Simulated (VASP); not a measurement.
# Rb (Fd-3m) in VASP: a series of runs

Runs on Rb. Level: PBEsol. Tasks: single point, relaxation of cell and atoms.

Everything below comes from runs of VASP 6.6.1. Logs are shortened: lines on timing, memory, paths and dates and some standing lists are left out, and cuts for length are marked.

### Step 1. The cell of the first run

The structure is cubic, space group Fd-3m (No. 227). Conventional cell: a = 10.148 Å, b = 10.148 Å, c = 10.148 Å, α = 90.00°, β = 90.00°, γ = 90.00°. Rb (site symmetry -43m) has 4 Rb at 4.39 Å within 5.8 Å.

This isn't the form of Rb at room conditions, which is bcc.

### Step 2. Single point, PBEsol

INCAR reads:

```
SYSTEM = Rb
ALGO = Normal
EDIFF = 1E-6
ENCUT = 500
GGA = PS
GGA_COMPAT = .False.
ISIF = 2
ISMEAR = -1
LASPH = .True.
LCHARG = .True.
LELF = .True.
LREAL = .False.
LVHAR = .True.
LWAVE = .False.
NBANDS = 16
NELM = 120
PREC = Accurate
SIGMA = 0.1
```

KPOINTS reads:

```
k-points
0
Gamma
  6 6 6
  0 0 0
```

POSCAR reads:

```
Rb
1.0
    0.0000000000      5.0739155040      5.0739155040
    5.0739155040      0.0000000000      5.0739155040
    5.0739155040      5.0739155040      0.0000000000
Rb
2
Direct
    0.1250000000      0.1250000000      0.1250000000
    0.8750000000      0.8750000000      0.8750000000
```

Potentials or basis: VASP PAW PBE potentials, release 64 (Rb_sv).

Run with:

```bash
$ cat potpaw_PBE.64/Rb_sv/POTCAR > POTCAR
$ mpirun -np 1 vasp_std > vasp.out
```

OUTCAR:

```text
SYSTEM = Rb
   EDIFF = 1E-6
   ENCUT = 500
   GGA = PS
   ISIF = 2
   ISMEAR = -1
   LASPH = .True.
   LREAL = .False.
   NELM = 120
   PREC = Accurate

 ion  position               nearest neighbor table
   1  0.125  0.125  0.125-   2 4.39   2 4.39   2 4.39   2 4.39
   2  0.875  0.875  0.875-   1 4.39   1 4.39   1 4.39   1 4.39

  LATTYP: Found a face centered cubic cell.
 ALAT       =    10.1478310080

  Lattice vectors:

 A1 = (   0.0000000000,   5.0739155040,   5.0739155040)
 A2 = (   5.0739155040,   0.0000000000,   5.0739155040)
 A3 = (   5.0739155040,   5.0739155040,   0.0000000000)

Analysis of symmetry for initial positions (statically):
=====================================================================
 Subroutine PRICEL returns:
 Original cell was already a primitive cell.

 Routine SETGRP: Setting up the symmetry group for a
 face centered cubic supercell.

 Subroutine GETGRP returns: Found 48 space group operations
 (whereof 12 operations were pure point group operations)
 out of a pool of 48 trial point group operations.

The static configuration has the point symmetry D_3d.
 The point group associated with its full space group is O_h .

Analysis of symmetry for dynamics (positions and initial velocities):
=====================================================================
 Subroutine PRICEL returns:
 Original cell was already a primitive cell.

 Routine SETGRP: Setting up the symmetry group for a
 face centered cubic supercell.

 Subroutine GETGRP returns: Found 48 space group operations
 (whereof 12 operations were pure point group operations)
 out of a pool of 48 trial point group operations.

The dynamic configuration has the point symmetry D_3d.
 The point group associated with its full space group is O_h .

 Subroutine INISYM returns: Found 48 space group operations
 (whereof 12 operations are pure point group operations),
 and found     1 'primitive' translations

----------------------------------------------------------------------------------------

                                     Primitive cell

  volume of cell :     261.2520

  direct lattice vectors                    reciprocal lattice vectors
     0.000000000  5.073915504  5.073915504    -0.098543226  0.098543226  0.098543226
     5.073915504  0.000000000  5.073915504     0.098543226 -0.098543226  0.098543226
     5.073915504  5.073915504  0.000000000     0.098543226  0.098543226 -0.098543226

  length of vectors
     7.175600120  7.175600120  7.175600120     0.170681873  0.170681873  0.170681873

  position of ions in fractional coordinates (direct lattice)
     0.125000000  0.125000000  0.125000000
     0.875000000  0.875000000  0.875000000

  ion indices of the primitive-cell ions
   primitive index   ion index
                 1           1
                 2           2

----------------------------------------------------------------------------------------

 KPOINTS: k-points

Automatic generation of k-mesh.
 Grid dimensions read from file:
 generate k-points for:    6    6    6

 Generating k-lattice:

  Cartesian coordinates                     Fractional coordinates (reciprocal lattice)
    -0.016423871  0.016423871  0.016423871     0.166666667  0.000000000  0.000000000
     0.016423871 -0.016423871  0.016423871     0.000000000  0.166666667  0.000000000
     0.016423871  0.016423871 -0.016423871     0.000000000  0.000000000  0.166666667

  Length of vectors
     0.028446979  0.028446979  0.028446979

  Shift w.r.t. Gamma in fractional coordinates (k-lattice)
     0.000000000  0.000000000  0.000000000

 Subroutine IBZKPT returns following result:
 ===========================================

 Found     16 irreducible k-points:

 Following reciprocal coordinates:
            Coordinates               Weight
  0.000000  0.000000  0.000000      1.000000
  0.166667  0.000000  0.000000      8.000000
  0.333333  0.000000  0.000000      8.000000
  0.500000  0.000000  0.000000      4.000000
  0.166667  0.166667  0.000000      6.000000
  0.333333  0.166667  0.000000     24.000000
[... 8 lines left out ...]
 -0.333333  0.333333  0.166667     24.000000
 -0.333333  0.500000  0.166667     12.000000
   k-points           NKPTS =     16   k-points in BZ     NKDIM =     16   number of bands    NBANDS=     16
   number of dos      NEDOS =    301   number of ions     NIONS =      2
   total plane-waves  NPLWV = 157464
   dimension x,y,z NGX =    54 NGY =   54 NGZ =   54
   dimension x,y,z NGXF=   108 NGYF=  108 NGZF=  108
   ions per type =               2
   NGX,Y,Z   is equivalent  to a cutoff of  12.51, 12.51, 12.51 a.u.
   NGXF,Y,Z  is equivalent  to a cutoff of  25.02, 25.02, 25.02 a.u.
 SYSTEM =  Rb
   PREC   = accura    normal or accurate (medium, high low for compatibility)
   ISTART =      0    job   : 0-new  1-cont  2-samecut
   ICHARG =      2    charge: 1-file 2-atom 10-const
   ISPIN  =      1    spin polarized calculation?
   LNONCOLLINEAR =      F non collinear calculations
   LSORBIT =      F    spin-orbit coupling
   LASPH  =      T    aspherical Exc in radial PAW
   ENCUT  =  500.0 eV  36.75 Ry    6.06 a.u.  13.08 13.08 13.08*2*pi/ulx,y,z
   NELM   =    120;   NELMIN=  2; NELMDL= -5     # of ELM steps
   EDIFF  = 0.1E-05   stopping-criterion for ELM
   LREAL  =      F    real-space projection
   EDIFFG = 0.1E-04   stopping-criterion for IOM
   NSW    =      0    number of steps for IOM
   IBRION =     -1    ionic relax: 0-MD 1-quasi-New 2-CG
   NFREE  =      0    steps in history (QN), initial steepest desc. (CG)
   ISIF   =      2    stress and relaxation
   ISYM   =      2    0-nonsym 1-usesym 2-fastsym
   POTIM  = 0.5000    time-step for ionic-motion
   TEBEG  =    0.0;   TEEND  =   0.0 temperature during run
   PSTRESS=    0.0 pullay stress
   NELECT =      18.0000    total number of electrons
   NUPDOWN=      -1.0000    fix difference up-down
   EMIN   =  10.00;   EMAX   =-10.00  energy-range for DOS
   EFERMI =   0.00;   METHOD = LEGACY
   ISMEAR =    -1;   SIGMA  =   0.10  broadening in eV -4-tet -1-fermi 0-gaus
   EFERMI_NEDOS =   21; number of points for ismear=-14 and -15
   IALGO  =     38    algorithm
   IMIX   =      4    mixing-type and parameters
     AMIX     =   0.40;   BMIX     =  1.00
     AMIX_MAG =   1.60;   BMIX_MAG =  1.00
  volume/ion in A,a.u.               =     130.63       881.51
  Fermi-wavevector in a.u.,A,eV,Ry     =   0.671139  1.268269  6.128438  0.450427
  Thomas-Fermi vector in A             =   1.746868
   LORBIT       =      0    0 simple, 1 ext, 2 COOP (PROOUT), +10 PAW based schemes
   GGA     = PS    functional components
   LHFCALC =     F    Hartree Fock is set to
   AEXX    =    0.0000 exact exchange contribution
   IVDW    =     0    specifies the selected vdW correction
   LEPSILON=     F    determine dielectric tensor
   LRPA    =     F    only Hartree local field effects (RPA)
 non-spin polarized calculation
  energy-cutoff  :      500.00
  volume of cell :      261.25
 maximum number of plane-waves:      6710
 NGX is ok and might be reduce to    54

 number of electron      18.0000000 magnetization

 Free energy of the ion-electron system (eV)
  ---------------------------------------------------
  ext. energy  EPLUGINS =         0.00000000
  ---------------------------------------------------
  free energy    TOTEN  =        -1.51200354 eV

  energy without entropy =       -1.45695105  energy(sigma->0) =       -1.48447729

 E-fermi :  -0.6520     XC(G=0):  -4.6282

 val. band max:       -0.6874477362   @ k =   0.5000   0.0000   0.0000
 cond. band min:      -0.6339257847   @ k =   0.5000   0.5000   0.0000
 fundamental gap:      0.0535219514
 Fermi energy:        -0.6519540665

 k-point     1 :       0.0000    0.0000    0.0000
  band No.  band energies     occupation
      1     -29.9472      2.00000
      2     -29.9305      2.00000
      3     -14.0751      2.00000
      4     -14.0751      2.00000
      5     -14.0751      2.00000
      6     -13.9803      2.00000
[... 8 lines left out ...]
     15       1.7321      0.00000
     16       1.7321      0.00000

 k-point     2 :       0.1667    0.0000    0.0000
  band No.  band energies     occupation
      1     -29.9464      2.00000
      2     -29.9313      2.00000
      3     -14.0778      2.00000
      4     -14.0778      2.00000
      5     -14.0745      2.00000
      6     -13.9816      2.00000
[... 8 lines left out ...]
     15       1.6331      0.00000
     16       1.8493      0.00000

 k-point     3 :       0.3333    0.0000    0.0000
  band No.  band energies     occupation
      1     -29.9444      2.00000
      2     -29.9333      2.00000
      3     -14.0827      2.00000
      4     -14.0827      2.00000
      5     -14.0731      2.00000
      6     -13.9841      2.00000
[... 8 lines left out ...]
     15       1.6699      0.00000
     16       2.0843      0.00000

 k-point     4 :       0.5000    0.0000    0.0000
  band No.  band energies     occupation
      1     -29.9430      2.00000
      2     -29.9347      2.00000
      3     -14.0850      2.00000
      4     -14.0850      2.00000
      5     -14.0725      2.00000
      6     -13.9853      2.00000
[... 8 lines left out ...]
     15       1.6769      0.00000
     16       2.2400      0.00000

 k-point     5 :       0.1667    0.1667    0.0000
  band No.  band energies     occupation
      1     -29.9461      2.00000
      2     -29.9316      2.00000
      3     -14.0808      2.00000
      4     -14.0808      2.00000
      5     -14.0691      2.00000
      6     -13.9871      2.00000
[... 8 lines left out ...]
     15       1.7286      0.00000
     16       1.9759      0.00000

 k-point     6 :       0.3333    0.1667    0.0000
  band No.  band energies     occupation
      1     -29.9444      2.00000
      2     -29.9333      2.00000
      3     -14.0865      2.00000
      4     -14.0857      2.00000
      5     -14.0636      2.00000
      6     -13.9933      2.00000
[... 8 lines left out ...]
     15       1.8207      0.00000
     16       2.0914      0.00000

 k-point     7 :       0.5000    0.1667    0.0000
  band No.  band energies     occupation
      1     -29.9425      2.00000
      2     -29.9352      2.00000
      3     -14.0916      2.00000
      4     -14.0877      2.00000
      5     -14.0601      2.00000
      6     -13.9973      2.00000
[... 8 lines left out ...]
     15       1.8789      0.00000
     16       2.3110      0.00000

 k-point     8 :      -0.3333    0.1667    0.0000
  band No.  band energies     occupation
      1     -29.9430      2.00000
      2     -29.9347      2.00000
      3     -14.0916      2.00000
      4     -14.0851      2.00000
      5     -14.0625      2.00000
      6     -13.9947      2.00000
[... 8 lines left out ...]
     15       1.8980      0.00000
     16       2.1065      0.00000

 k-point     9 :      -0.1667    0.1667    0.0000
  band No.  band energies     occupation
      1     -29.9451      2.00000
      2     -29.9326      2.00000
      3     -14.0856      2.00000
      4     -14.0801      2.00000
      5     -14.0691      2.00000
      6     -13.9874      2.00000
[... 8 lines left out ...]
     15       1.7854      0.00000
     16       1.8744      0.00000

 k-point    10 :       0.3333    0.3333    0.0000
  band No.  band energies     occupation
      1     -29.9430      2.00000
      2     -29.9347      2.00000
      3     -14.0907      2.00000
      4     -14.0907      2.00000
      5     -14.0524      2.00000
      6     -14.0052      2.00000
[... 8 lines left out ...]
     15       2.1333      0.00000
     16       2.2278      0.00000

 k-point    11 :       0.5000    0.3333    0.0000
  band No.  band energies     occupation
      1     -29.9409      2.00000
      2     -29.9368      2.00000
      3     -14.0950      2.00000
      4     -14.0927      2.00000
      5     -14.0428      2.00000
      6     -14.0151      2.00000
[... 8 lines left out ...]
     15       2.0742      0.00000
     16       2.3229      0.00000

 k-point    12 :      -0.3333    0.3333    0.0000
  band No.  band energies     occupation
      1     -29.9409      2.00000
      2     -29.9368      2.00000
      3     -14.0967      2.00000
      4     -14.0900      2.00000
      5     -14.0468      2.00000
      6     -14.0107      2.00000
[... 8 lines left out ...]
     15       1.9129      0.00000
     16       2.3143      0.00000

 k-point    13 :       0.5000    0.5000    0.0000
  band No.  band energies     occupation
      1     -29.9388      2.00000
      2     -29.9388      2.00000
      3     -14.0951      2.00000
      4     -14.0951      2.00000
      5     -14.0292      2.00000
      6     -14.0292      2.00000
[... 8 lines left out ...]
     15       2.3092      0.00000
     16       2.3092      0.00000

 k-point    14 :       0.5000    0.3333    0.1667
  band No.  band energies     occupation
      1     -29.9425      2.00000
      2     -29.9352      2.00000
      3     -14.0933      2.00000
      4     -14.0889      2.00000
      5     -14.0533      2.00000
      6     -14.0040      2.00000
[... 8 lines left out ...]
     15       1.8240      0.00000
     16       2.1609      0.00000

 k-point    15 :      -0.3333    0.3333    0.1667
  band No.  band energies     occupation
      1     -29.9409      2.00000
      2     -29.9368      2.00000
      3     -14.0958      2.00000
      4     -14.0912      2.00000
      5     -14.0462      2.00000
      6     -14.0113      2.00000
[... 8 lines left out ...]
     15       1.9155      0.00000
     16       2.1219      0.00000

 k-point    16 :      -0.3333    0.5000    0.1667
  band No.  band energies     occupation
      1     -29.9388      2.00000
      2     -29.9388      2.00000
      3     -14.0952      2.00000
      4     -14.0952      2.00000
      5     -14.0289      2.00000
      6     -14.0289      2.00000
[... 8 lines left out ...]
     15       2.0750      0.00000
     16       2.0750      0.00000

------------------------ aborting loop because EDIFF is reached ----------------------------------------

  FORCE on cell =-STRESS in cart. coord.  units (eV):
  Direction    XX          YY          ZZ          XY          YZ          ZX
  --------------------------------------------------------------------------------------
  -------------------------------------------------------------------------------------
  Total       -0.0014866     -0.0014866     -0.0014866      0.0000000      0.0000000      0.0000000
  in kB       -0.0091170     -0.0091170     -0.0091170      0.0000000      0.0000000      0.0000000
  external PRESSURE =      -0.0091170 kB  Pullay stress =       0.0000000 kB

 VOLUME and BASIS-vectors are now :
 -----------------------------------------------------------------------------
  energy-cutoff  :      500.00
  volume of cell :      261.25
      direct lattice vectors                 reciprocal lattice vectors
     0.000000000  5.073915504  5.073915504    -0.098543226  0.098543226  0.098543226
     5.073915504  0.000000000  5.073915504     0.098543226 -0.098543226  0.098543226
     5.073915504  5.073915504  0.000000000     0.098543226  0.098543226 -0.098543226

 POSITION                                       TOTAL-FORCE (eV/Angst)
 -----------------------------------------------------------------------------------
      1.26848      1.26848      1.26848         0.000000     -0.000000     -0.000000
      8.87935      8.87935      8.87935        -0.000000      0.000000      0.000000
 -----------------------------------------------------------------------------------
    total drift:                               -0.000000      0.000000     -0.000000

  FREE ENERGIE OF THE ION-ELECTRON SYSTEM (eV)
  ---------------------------------------------------
  free  energy   TOTEN  =        -1.5120035381 eV

  energy  without entropy=       -1.4569510514  energy(sigma->0) =       -1.48447729
```

It took 2.3 min on 1 thread of Intel Xeon 8481C, shared host; peak memory 0.4 GiB.

What came out:

* Free energy: -1.5120 eV
* Pressure: 0.0 GPa
* Band gap on the k mesh: zero (bands 9 and 10 overlap by 0.16 eV)

Levels at points of the mesh, in eV from the Fermi level:
```csv
k point,band 7,band 8,band 9,band 10,band 11,band 12
"(0.00, 0.00, 0.00)",-13.33,-13.33,-1.59,2.07,2.07,2.07
"(0.50, 0.00, 0.00)",-13.32,-13.32,-0.62,-0.04,1.78,1.78
"(0.50, 0.50, 0.00)",-13.31,-13.31,0.02,0.02,1.10,1.10
```

Caveat: the PAW data sets were made with another functional, which shifts forces and pressure a little.

### Step 3. Relaxation of cell and atoms, PBEsol

This run uses another cell than the first one, of 117.59 Å³/atom.

INCAR reads:

```
  PREC = Accurate
  ENCUT = 500
  EDIFF = 1E-7
  ISMEAR = -1
  SIGMA = 0.1
  LREAL = F
  LASPH = T
  NELM = 120
  ALGO = Normal
  ISIF = 3
  LWAVE = F
  LCHARG = F
  GGA = PS
  IBRION = 2
  NSW = 80
  EDIFFG = -0.01
  GGA_COMPAT = F
  NELMIN = 4
```

KPOINTS reads:

```
Automatic mesh
0
Gamma
  6 6 6
```

POSCAR reads:

```
Rb
1.0
    0.0000000000      4.8991917204      4.8991917204
    4.8991917204      0.0000000000      4.8991917204
    4.8991917204      4.8991917204      0.0000000000
Rb
2
Direct
    0.1250000000      0.1250000000      0.1250000000
    0.8750000000      0.8750000000      0.8750000000
```

Potentials or basis: VASP PAW PBE potentials, release 64 (Rb_sv).

Run with:

```bash
$ cat potpaw_PBE.64/Rb_sv/POTCAR > POTCAR
$ mpirun -np 1 vasp_std > vasp.out
```

Run time: 8 min. Hardware: 1 thread of Intel Xeon 8481C, shared host; peak memory 0.41 GiB.

The run converged. Its results:

```
Free energy                           : -1.5114 eV
Relaxed volume                        : 130.63 Å³/atom
Relaxed cell                          : a = 7.176 Å, b = 7.176 Å, c = 7.176 Å, α = 60.00°, β = 60.00°, γ = 60.00°
Space group after relaxing (to 0.1 Å) : Fd-3m (No. 227)
Energy gained by relaxing             : 4.9 meV/atom
Ionic steps                           : 5
Pressure after relaxing               : 0.0 GPa
Band gap on the k mesh                : zero (bands 9 and 10 overlap by 0.16 eV)
```

Step by step:
```tsv
step	energy change (eV)	largest force (eV/Å)	pressure (GPa)	volume (Å³)
1	0.0000	0.0000	0.13	235.18
2	-0.0026	0.0000	0.11	238.51
3	-0.0079	0.0000	0.06	248.70
4	-0.0088	0.0000	-0.03	269.94
5	-0.0099	0.0000	0.00	261.26
```

Final structure:
```
CELL_PARAMETERS angstrom
0.00000 5.07397 5.07397
5.07397 0.00000 5.07397
5.07397 5.07397 0.00000
ATOMIC_POSITIONS crystal
Rb 0.12500 0.12500 0.12500
Rb 0.87500 0.87500 0.87500
```

Levels at points of the mesh, in eV from the Fermi level:
```csv
k point,band 5,band 6,band 7,band 8,band 9,band 10,band 11,band 12,band 13
"(0.00, 0.00, 0.00)",-13.42,-13.33,-13.33,-13.33,-1.59,2.07,2.07,2.07,2.24
"(0.50, 0.00, 0.00)",-13.42,-13.33,-13.32,-13.32,-0.62,-0.04,1.78,1.78,2.02
"(0.50, 0.50, 0.00)",-13.38,-13.38,-13.31,-13.31,0.02,0.02,1.10,1.10,1.67
```

Caveat: the PAW data sets were made with another functional, which shifts forces and pressure a little.

The gap in the log of VASP goes by the Fermi energy; the results here count the filled bands.